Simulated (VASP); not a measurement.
# Ir (P6_3/mmc) in VASP: relaxation of cell and atoms with PBEsol

Aim: the relaxation of cell and atoms of Ir with PBEsol.

Everything below comes from runs of VASP 6.6.1. Logs are shortened: lines on timing, memory, paths and dates and some standing lists are left out, and cuts for length are marked.

### Step 1. The cell of the first run

The structure is hexagonal, space group P6_3/mmc (No. 194). The conventional cell has a = 2.712 Å, b = 2.712 Å, c = 4.430 Å, α = 90.00°, β = 90.00°, γ = 120.00°. Within 3.6 Å of Ir (site symmetry -6m2) lie 12 Ir at 2.71 Å.

### Step 2. Relaxation of cell and atoms, PBEsol

File INCAR:

```
ALGO = Fast
EDIFF = 1E-7
EDIFFG = -0.01
ENCUT = 600
GGA = PS
IBRION = 2
ISIF = 3
ISMEAR = 0
LASPH = T
LCHARG = F
LREAL = F
LWAVE = F
NELM = 60
NSW = 80
PREC = Accurate
SIGMA = 0.1
```

File KPOINTS:

```
k-points
0
Gamma
  18 18 10
```

File POSCAR:

```
Ir
1.0
    2.7122748925      0.0000000000      0.0000000000
   -1.3561374462      2.3488989589      0.0000000000
    0.0000000000      0.0000000000      4.4295454585
Ir
2
Direct
    0.3333333333      0.6666666667      0.2500000000
    0.6666666667      0.3333333333      0.7500000000
```

Potentials or basis: VASP PAW PBE potentials, release 64 (Ir).

The run is started by

```bash
> cat potpaw_PBE.64/Ir/POTCAR > POTCAR
> mpirun -np 1 vasp_std > vasp.out
```

OUTCAR:

```text
EDIFF = 1E-7
   EDIFFG = -0.01
   ENCUT = 600
   GGA = PS
   IBRION = 2
   ISIF = 3
   ISMEAR = 0
   LASPH = T
   LREAL = F
   NELM = 60
   NSW = 80
   PREC = Accurate

 ion  position               nearest neighbor table
   1  0.333  0.667  0.250-   2 2.71   2 2.71   2 2.71   2 2.71   2 2.71   2 2.71
   2  0.667  0.333  0.750-   1 2.71   1 2.71   1 2.71   1 2.71   1 2.71   1 2.71

  LATTYP: Found a hexagonal cell.
 ALAT       =     2.7122748925
 C/A-ratio  =     1.6331476838

  Lattice vectors:

 A1 = (   2.7122748925,   0.0000000000,   0.0000000000)
 A2 = (  -1.3561374462,   2.3488989589,   0.0000000000)
 A3 = (   0.0000000000,   0.0000000000,   4.4295454585)

Analysis of symmetry for initial positions (statically):
=====================================================================
 Subroutine PRICEL returns:
 Original cell was already a primitive cell.

 Routine SETGRP: Setting up the symmetry group for a
 hexagonal supercell.

 Subroutine GETGRP returns: Found 24 space group operations
 (whereof 12 operations were pure point group operations)
 out of a pool of 24 trial point group operations.

The static configuration has the point symmetry D_3d.
 The point group associated with its full space group is D_6h.

Analysis of symmetry for dynamics (positions and initial velocities):
=====================================================================
 Subroutine PRICEL returns:
 Original cell was already a primitive cell.

 Routine SETGRP: Setting up the symmetry group for a
 hexagonal supercell.

 Subroutine GETGRP returns: Found 24 space group operations
 (whereof 12 operations were pure point group operations)
 out of a pool of 24 trial point group operations.

The dynamic configuration has the point symmetry D_3d.
 The point group associated with its full space group is D_6h.

 Subroutine INISYM returns: Found 24 space group operations
 (whereof 12 operations are pure point group operations),
 and found     1 'primitive' translations

----------------------------------------------------------------------------------------

                                     Primitive cell

  volume of cell :      28.2200

  direct lattice vectors                    reciprocal lattice vectors
     2.712274892  0.000000000  0.000000000     0.368694192  0.212865691  0.000000000
    -1.356137446  2.348898959  0.000000000     0.000000000  0.425731382  0.000000000
     0.000000000  0.000000000  4.429545458     0.000000000  0.000000000  0.225756798

  length of vectors
     2.712274892  2.712274892  4.429545458     0.425731382  0.425731382  0.225756798

  position of ions in fractional coordinates (direct lattice)
     0.333333333  0.666666667  0.250000000
     0.666666667  0.333333333  0.750000000

  ion indices of the primitive-cell ions
   primitive index   ion index
                 1           1
                 2           2

----------------------------------------------------------------------------------------

 KPOINTS: k-points

Automatic generation of k-mesh.
 Grid dimensions read from file:
 generate k-points for:   18   18   10

 Generating k-lattice:

  Cartesian coordinates                     Fractional coordinates (reciprocal lattice)
     0.020483011  0.011825872  0.000000000     0.055555556 -0.000000000  0.000000000
     0.000000000  0.023651743  0.000000000     0.000000000  0.055555556  0.000000000
     0.000000000  0.000000000  0.022575680     0.000000000  0.000000000  0.100000000

  Length of vectors
     0.023651743  0.023651743  0.022575680

  Shift w.r.t. Gamma in fractional coordinates (k-lattice)
     0.000000000  0.000000000  0.000000000

 Subroutine IBZKPT returns following result:
 ===========================================

 Found    222 irreducible k-points:

 Following reciprocal coordinates:
            Coordinates               Weight
  0.000000  0.000000  0.000000      1.000000
  0.055556  0.000000  0.000000      6.000000
  0.111111  0.000000  0.000000      6.000000
  0.166667  0.000000  0.000000      6.000000
  0.222222  0.000000  0.000000      6.000000
  0.277778 -0.000000  0.000000      6.000000
[... 16 lines left out ...]
  0.333333  0.111111  0.000000     12.000000
  0.388889  0.111111  0.000000     12.000000
 [... further k-points ...]
   k-points           NKPTS =    222   k-points in BZ     NKDIM =    222   number of bands    NBANDS=     13
   number of dos      NEDOS =    301   number of ions     NIONS =      2
   total plane-waves  NPLWV =  20736
   dimension x,y,z NGX =    24 NGY =   24 NGZ =   36
   dimension x,y,z NGXF=    48 NGYF=   48 NGZF=   72
   ions per type =               2
   NGX,Y,Z   is equivalent  to a cutoff of  14.71, 14.71, 13.51 a.u.
   NGXF,Y,Z  is equivalent  to a cutoff of  29.42, 29.42, 27.02 a.u.
 SYSTEM =  unknown system
   PREC   = accura    normal or accurate (medium, high low for compatibility)
   ISTART =      0    job   : 0-new  1-cont  2-samecut
   ICHARG =      2    charge: 1-file 2-atom 10-const
   ISPIN  =      1    spin polarized calculation?
   LNONCOLLINEAR =      F non collinear calculations
   LSORBIT =      F    spin-orbit coupling
   LASPH  =      T    aspherical Exc in radial PAW
   ENCUT  =  600.0 eV  44.10 Ry    6.64 a.u.   5.42  5.42  8.85*2*pi/ulx,y,z
   NELM   =     60;   NELMIN=  2; NELMDL= -5     # of ELM steps
   EDIFF  = 0.1E-06   stopping-criterion for ELM
   LREAL  =      F    real-space projection
   EDIFFG = -.1E-01   stopping-criterion for IOM
   NSW    =     80    number of steps for IOM
   IBRION =      2    ionic relax: 0-MD 1-quasi-New 2-CG
   NFREE  =      1    steps in history (QN), initial steepest desc. (CG)
   ISIF   =      3    stress and relaxation
   ISYM   =      2    0-nonsym 1-usesym 2-fastsym
   POTIM  = 0.5000    time-step for ionic-motion
   TEBEG  =    0.0;   TEEND  =   0.0 temperature during run
   PSTRESS=    0.0 pullay stress
   NELECT =      18.0000    total number of electrons
   NUPDOWN=      -1.0000    fix difference up-down
   EMIN   =  10.00;   EMAX   =-10.00  energy-range for DOS
   EFERMI =   0.00;   METHOD = LEGACY
   ISMEAR =     0;   SIGMA  =   0.10  broadening in eV -4-tet -1-fermi 0-gaus
   EFERMI_NEDOS =   21; number of points for ismear=-14 and -15
   IALGO  =     68    algorithm
   IMIX   =      4    mixing-type and parameters
     AMIX     =   0.40;   BMIX     =  1.00
     AMIX_MAG =   1.60;   BMIX_MAG =  1.00
  volume/ion in A,a.u.               =      14.11        95.22
  Fermi-wavevector in a.u.,A,eV,Ry     =   1.409224  2.663047 27.019965  1.985911
  Thomas-Fermi vector in A             =   2.531301
   LORBIT       =      0    0 simple, 1 ext, 2 COOP (PROOUT), +10 PAW based schemes
   GGA     = PS    functional components
   LHFCALC =     F    Hartree Fock is set to
   AEXX    =    0.0000 exact exchange contribution
   IVDW    =     0    specifies the selected vdW correction
   LEPSILON=     F    determine dielectric tensor
   LRPA    =     F    only Hartree local field effects (RPA)
 conjugate gradient relaxation of ions
 non-spin polarized calculation
 RMM-DIIS sequential band-by-band and
 Gauss-broadening in eV      SIGMA  =   0.10
  energy-cutoff  :      600.00
  volume of cell :       28.22
 maximum number of plane-waves:       972
 NGX is ok and might be reduce to    24
   NGX = 11   NGY = 11   NGZ = 17

--------------------------------------- Ionic step        1  -------------------------------------------

 number of electron      18.0000001 magnetization

 Free energy of the ion-electron system (eV)
  ---------------------------------------------------
  ext. energy  EPLUGINS =         0.00000000
  ---------------------------------------------------
  free energy    TOTEN  =       -19.49099076 eV

  energy without entropy =      -19.48087156  energy(sigma->0) =      -19.48593116

------------------------ aborting loop because EDIFF is reached ----------------------------------------

  FORCE on cell =-STRESS in cart. coord.  units (eV):
  Direction    XX          YY          ZZ          XY          YZ          ZX
  --------------------------------------------------------------------------------------
  -------------------------------------------------------------------------------------
  Total        0.3642045      0.3642045     -0.1536197      0.0000000     -0.0000000      0.0000000
  in kB       20.6775305     20.6775305     -8.7216809      0.0000000     -0.0000000      0.0000000
  external PRESSURE =      10.8777934 kB  Pullay stress =       0.0000000 kB
[... 129 lines left out ...]
  energy  without entropy=      -19.4817568841  energy(sigma->0) =      -19.48671721

--------------------------------------- Ionic step        5  -------------------------------------------

 number of electron      18.0000000 magnetization

 Free energy of the ion-electron system (eV)
  ---------------------------------------------------
  ext. energy  EPLUGINS =         0.00000000
  ---------------------------------------------------
  free energy    TOTEN  =       -19.49251085 eV

  energy without entropy =      -19.48245542  energy(sigma->0) =      -19.48748313

 E-fermi :  10.3742     XC(G=0): -14.0999

 val. band max:       10.3685292105   @ k =   0.3333   0.3333   0.1000
 cond. band min:      10.3743523431   @ k =   0.3333   0.0000   0.4000
 fundamental gap:      0.0058231326
 Fermi energy:        10.3741806207

 k-point     1 :       0.0000    0.0000    0.0000
  band No.  band energies     occupation
      1      -0.9459      2.00000
      2       2.1252      2.00000
      3       6.3942      2.00000
      4       6.4947      2.00000
      5       6.4947      2.00000
      6       7.1601      2.00000
      7       7.1601      2.00000
      8       7.9679      2.00000
      9       7.9679      2.00000
     10       9.4839      2.00000
     11      10.6423      0.00015
     12      10.6423      0.00015
     13      17.4167      0.00000
[... 353 lines left out ...]
 k-point    24 :       0.3889    0.1111    0.0000
  band No.  band energies     occupation
      1       3.0966      2.00000
      2       3.1902      2.00000
      3       3.5202      2.00000
      4       6.0932      2.00000
      5       6.2529      2.00000
      6       6.7584      2.00000
      7       7.3453      2.00000
      8      10.5384      0.02022
      9      11.0098      0.00000
     10      11.1428      0.00000
     11      12.9139      0.00000
     12      16.0652      0.00000
     13      18.4980      0.00000

 [... further k-points ...]

------------------------ aborting loop because EDIFF is reached ----------------------------------------

  FORCE on cell =-STRESS in cart. coord.  units (eV):
  Direction    XX          YY          ZZ          XY          YZ          ZX
  --------------------------------------------------------------------------------------
  -------------------------------------------------------------------------------------
  Total       -0.0023943     -0.0023943      0.0003949     -0.0000000      0.0000000      0.0000000
  in kB       -0.1355555     -0.1355555      0.0223595     -0.0000000      0.0000000      0.0000000
  external PRESSURE =      -0.0829172 kB  Pullay stress =       0.0000000 kB
[... 17 lines left out ...]
  FREE ENERGIE OF THE ION-ELECTRON SYSTEM (eV)
  ---------------------------------------------------
  free  energy   TOTEN  =       -19.4925108485 eV

  energy  without entropy=      -19.4824554191  energy(sigma->0) =      -19.48748313

 reached required accuracy - stopping structural energy minimisation
```

It took 2 min on 1 thread of Intel Xeon 6975P-C (Granite Rapids), shared host; peak memory 0.24 GiB.

Results:

```yaml
Free_energy: -19.4925 eV
Relaxed_volume: 14.15 Å³/atom
Relaxed_cell: a = 2.721 Å, b = 2.721 Å, c = 4.412 Å, α = 90.00°, β = 90.00°, γ = 120.00°
Space_group_after_relaxing_to_0.05_Å: P6_3/mmc (No. 194)
Energy_gained_by_relaxing: 0.8 meV/atom
Ionic_steps: 5
Pressure_after_relaxing: 0.0 GPa
Band_gap_on_the_k_mesh: zero (band 9 reaches 11.35 eV, above the bottom of band 10 at 7.99 eV)
```

Step by step:
| step | energy change (eV) | largest force (eV/Å) | pressure (GPa) | volume (Å³) |
| --- | --- | --- | --- | --- |
| 1 | 0.0000 | 0.0000 | 1.09 | 28.22 |
| 2 | 0.0031 | 0.0000 | -4.09 | 28.61 |
| 3 | -0.0012 | 0.0000 | -0.74 | 28.35 |
| 4 | -0.0007 | 0.0000 | 1.15 | 28.22 |
| 5 | -0.0015 | 0.0000 | -0.01 | 28.30 |

Final structure:
```
Ir
1.0
     2.72150    0.00000    0.00000
    -1.36075    2.35689    0.00000
     0.00000    0.00000    4.41195
Ir
2
Direct
  0.33333 0.66667 0.25000
  0.66667 0.33333 0.75000
```

Caveat: the PAW data sets were made with another functional, which shifts forces and pressure a little; spin-orbit coupling is left out, which moves the levels of the heavy elements.
